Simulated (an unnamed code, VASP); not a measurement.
One calculation of CuF, two programs

Contents of INCAR:

```
PREC = Accurate ; ENCUT = 600
EDIFF = 1E-6 ; ISMEAR = 0
SIGMA = 0.1 ; LREAL = F
LASPH = T ; NELM = 60
ALGO = Normal ; ISIF = 3
LWAVE = F ; LCHARG = F
GGA = PE ; IBRION = 2
NSW = 90 ; EDIFFG = -0.04
```

KPOINTS

```
regular mesh
0
Gamma
  6 6 4
```

POSCAR

```
CuF
1.0
    3.0778297464      0.0000000000      0.0000000000
   -1.5389148732      2.6654787489      0.0000000000
    0.0000000000      0.0000000000      4.9290381992
Cu F
2 2
Direct
    0.3333333333      0.6666666667      0.0000000000
    0.6666666667      0.3333333333      0.5000000000
    0.3333333333      0.6666666667      0.3821000000
    0.6666666667      0.3333333333      0.8821000000
```

Input for the unnamed code:

```yaml
crystal:
  lattice:
    - [3.0778297464, 0.0, 0.0]
    - [-1.5389148732, 2.6654787489, 0.0]
    - [0.0, 0.0, 4.9290381992]
  atoms:
    - { symbol: Cu, position: [0.3333333333, 0.6666666667, 0.0] }
    - { symbol: Cu, position: [0.6666666667, 0.3333333333, 0.5] }
    - { symbol: F, position: [0.3333333333, 0.6666666667, 0.3821] }
    - { symbol: F, position: [0.6666666667, 0.3333333333, 0.8821] }
basis:
  ecutwfc: 420
kpoints:
  mp_grid: { grid: [6, 6, 4] }
hamiltonian:
  xc: pbe
scf:
  occupations: { method: gaussian, width: 0.1 }
  lower_state_search: "off"
output:
  forces: true
  stress: true
  eigenvalues: true
relax:
  adjacent_minimum: "off"
  f_tol: 0.04
  max_steps: 70
  cell: { stress_tol: 0.4 }
```

Alike in both runs: task relaxation of cell and atoms; functional PBE; k mesh 6 × 6 × 4; occupations gaussian, width 0.1 eV; no spin polarisation.

|  | VASP | unnamed code |
| --- | --- | --- |
| version | VASP 6.6.1 | unnamed code |
| potentials or method | VASP PAW PBE potentials, release 64 (Cu, F), cutoff 600 eV | scalar-relativistic, plane waves, PAW |
| valence electrons in the cell | 36 | 52 |

|  | VASP | unnamed code | unnamed code less VASP |
| --- | --- | --- | --- |
| gap on the k mesh at the Fermi level, each at its own relaxed structure (eV) | none | none | - |
| relaxed volume (Å³/atom) | 14.41 | 12.11 | -2.302 |
| relaxed cell length with the largest relative difference (Å) | 5.556 | 6.803 | +1.2473 |

A gap of «none» marks a metal or a gap that the smearing closes. One of these differences is far larger than is usual between the two programs; its cause wasn't traced. VASP's potentials hold 36 valence electrons a cell and the unnamed code's 52, so a difference there can come from the potentials and not from the codes.

The k mesh is coarse, so the values compare programs but aren't converged. Noted on VASP's run: the volume moved by over 15 %.

Time and hardware:

- unnamed code: 69 s of wall time on 1 thread of an Arm Neoverse V2, started by `dft run input.yaml --threads 1 --pin off --max-ram 2560MiB --backend cpu --events-out ev --progress --plain --runs-dir out`.

Each time is that of a single run on a host shared with other jobs, which can slow it. The unnamed code's time covers its whole relaxation, of 23 steps. The unnamed code was a development build.
